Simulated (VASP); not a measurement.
Set up this calculation in VASP 6.6.1, as the native input.

- Task: single point
- Functional: r2SCAN
- Potentials or basis: VASP PAW PBE potentials, release 64 (Mg, Se)
- Cutoff: 660 eV
- k mesh: 6 × 6 × 6
- Occupations: gaussian, width 0.02 eV
- Spin: no spin polarisation
- Dipole correction: no
- Further INCAR settings: ALGO = Normal; EDIFF = 1e-06; NBANDS = 11

Crystal: MgSe.

```
Mg Se
1.0
    -0.02731    2.97646    3.00377
     2.97646   -0.02731    3.00377
     2.94915    2.94915    0.00000
Mg Se
1 1
Direct
  0.99839 0.99839 0.00161
  0.25161 0.25161 0.24839
```

This cell differs from its parent crystal: strained cell.

One way to write it, as run:

POSCAR

```
MgSe
1.0
   -0.0273088039      2.9764589481      3.0037677520
    2.9764589481     -0.0273088039      3.0037677520
    2.9491501442      2.9491501442      0.0000000000
Mg Se
1 1
Direct
   -0.0016076054     -0.0016076054      0.0016076054
    0.2516076054      0.2516076054      0.2483923946
```

INCAR.step1

```
PREC = Accurate
ENCUT = 660
ISMEAR = 0
SIGMA = 0.02
LREAL = F
LASPH = T
NELM = 120
NBANDS = 11
GGA = PE
ALGO = Normal
EDIFF = 1E-5
LWAVE = T
LCHARG = F
GGA_COMPAT = F
```

INCAR.step2

```
PREC = Accurate
ENCUT = 660
EDIFF = 1E-6
ISMEAR = 0
SIGMA = 0.02
LREAL = F
LASPH = T
NELM = 120
ALGO = Normal
ISIF = 2
LWAVE = F
LCHARG = F
METAGGA = R2SCAN
LMIXTAU = T
NBANDS = 11
ISTART = 1
GGA_COMPAT = F
```

KPOINTS

```
regular mesh
0
Gamma
  6 6 6
```

Potentials or basis: VASP PAW PBE potentials, release 64 (Mg, Se).

Launch:

```sh
$ cat potpaw_PBE.64/Mg/POTCAR potpaw_PBE.64/Se/POTCAR > POTCAR
$ cp INCAR.step1 INCAR
$ mpirun -np 1 vasp_std > vasp.out
$ cp INCAR.step2 INCAR
$ mpirun -np 1 vasp_std > vasp.out
```

Results of the run:

```json
{
  "Pressure": "-0.8 GPa",
  "Band gap on the k mesh": "3.19 eV"
}
```

Caveat: the cell differs from its parent crystal (strained cell); the PAW data sets were made with another functional, which shifts forces and pressure a little.

Wall time 4.3 min on 1 thread of Intel Xeon 8259CL, on a shared host, peak memory 0.24 GiB.
